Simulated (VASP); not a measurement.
Runs of VASP 6.6.1 on AlNi. The structure is that of space group Pm-3m (No. 221), or close to it. The cells are those of the table. 

```tsv
cell	further INCAR settings	gap on the mesh (eV)	pressure (GPa)
a = 3.001, b = 3.001, c = 2.792 Å, 2 atoms	ALGO = Fast; EDIFF = 1e-06; NBANDS = 14	none	-10.0
a = 2.906, b = 2.906, c = 2.945 Å, 2 atoms	ALGO = Fast; EDIFF = 1e-06; NBANDS = 14	none	(a)
a = 2.954, b = 2.954, c = 2.792 Å, 2 atoms	ALGO = Fast; EDIFF = 1e-06; NBANDS = 14	none	(b)
a = 2.858, b = 2.858, c = 2.945 Å, 2 atoms	ALGO = Fast; EDIFF = 1e-06; NBANDS = 14	none	-4.2
a = 2.954, b = 2.954, c = 2.869 Å, 2 atoms	ALGO = Fast; EDIFF = 1e-07; NBANDS = 14	none	-9.6
a = 2.858, b = 2.858, c = 3.022 Å, 2 atoms	ALGO = Fast; EDIFF = 1e-07; NBANDS = 14	none	-7.7
a = 2.906, b = 2.906, c = 2.869 Å, 2 atoms	ALGO = Fast; EDIFF = 1e-06; NBANDS = 14	none	-5.4
```

Alike in all rows: task single point; level PBEsol; potentials or basis VASP PAW PBE potentials, release 64 (Al, Ni); no spin polarisation; k mesh 16 × 16 × 16; cutoff (eV) 520; smearing gaussian 0.15 eV.

Problem. Fill in the values left out.

Solution. (a) -9.1; (b) -5.7.

Caveats: the PAW data sets were made with another functional, which shifts forces and pressure a little; the cell stands under tension (at least some runs); the stress differs along the axes, from -12 to -6 GPa (at least some runs).

A gap of «none» marks levels without a gap at the run's occupations.

Timing: 7 timed runs behind this (PBEsol single point; inputs of 2 atoms) took 69 to 96 s of wall time each (median 79 s), on one MPI rank of Intel Xeon 6975P-C (Granite Rapids). Launch command: `mpirun -np 1 vasp_std > vasp.out`. The hosts were shared with other jobs, which can slow a run.
